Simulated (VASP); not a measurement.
Input of a VASP 6.6.1 run:

File INCAR:

```
ALGO = Normal
EDIFF = 1E-6
ENCUT = 500
GGA_COMPAT = False
ISIF = 2
ISMEAR = 0
LASPH = True
LCHARG = False
LREAL = False
LWAVE = False
NBANDS = 89
NELM = 120
PREC = Accurate
SIGMA = 0.1
```

KPOINTS

```
k-points
0
Gamma
  3 3 3
```

Contents of POSCAR:

```
Cs2SnI6
1.0
    0.0000000000     -5.6412849219      5.6412849219
    0.0000000000      5.6412849219      5.6412849219
  -11.2825698438      0.0000000000      0.0000000000
Cs Sn I
4 2 12
Direct
    0.0000000000      0.5000000000      0.7500000000
    0.5000000000      0.0000000000      0.2500000000
    0.0000000000      0.5000000000      0.2500000000
    0.5000000000      0.0000000000      0.7500000000
    0.0000000000      0.0000000000      0.0000000000
    0.5000000000      0.5000000000      0.5000000000
    1.0000000000      1.0000000000      0.2524154307
    0.5000000000      0.5000000000      0.7524154307
    0.7524154307      0.2475845693      0.5000000000
    0.2524154307      0.7475845693      0.0000000000
    0.2475845693      0.7524154307      0.5000000000
    0.7475845693      0.2524154307      0.0000000000
    1.0000000000      1.0000000000      0.7475845693
    0.5000000000      0.5000000000      0.2475845693
    0.2475845693      0.2475845693      0.5000000000
    0.7475845693      0.7475845693      0.0000000000
    0.7524154307      0.7524154307      0.5000000000
    0.2524154307      0.2524154307      0.0000000000
```

Potentials or basis: VASP PAW LDA potentials, release 64 (Cs_sv, Sn_d, I).

Run with:

```sh
$ cat potpaw_LDA.64/Cs_sv/POTCAR potpaw_LDA.64/Sn_d/POTCAR potpaw_LDA.64/I/POTCAR > POTCAR
$ mpirun -np 1 vasp_std > vasp.out
```

Task: Predict the pressure.

Result: 0.0 GPa.

Task: Predict the largest force.

Result: 0.010 eV/Å.

Task: Estimate the band gap on the k mesh.

Result: Zero (filled and empty bands touch).

Forces on the atoms (eV/Å):
```
Cs   0.000  0.000  0.000
Cs   0.000  0.000  0.000
Cs   0.000  0.000  0.000
Cs   0.000  0.000  0.000
Sn   0.000  0.000  0.000
Sn   0.000  0.000  0.000
I   -0.010  0.000  0.000
I   -0.010  0.000  0.000
I    0.000 -0.006  0.000
I    0.000 -0.006  0.000
I    0.000  0.006  0.000
I    0.000  0.006  0.000
I    0.010  0.000  0.000
I    0.010  0.000  0.000
I    0.000  0.000 -0.006
I    0.000  0.000 -0.006
I    0.000  0.000  0.006
I    0.000  0.000  0.006
```

Caveat: semilocal functionals underestimate gaps, and a narrow one can read as zero; spin-orbit coupling is left out, which moves the levels of the heavy elements.

Time and hardware: the LDA single point behind this (18 atoms in its input) took 8.4 min on one MPI rank of Intel Xeon Platinum 8259CL (Skylake/Cascade Lake). The host was shared with other jobs, which can slow a run.
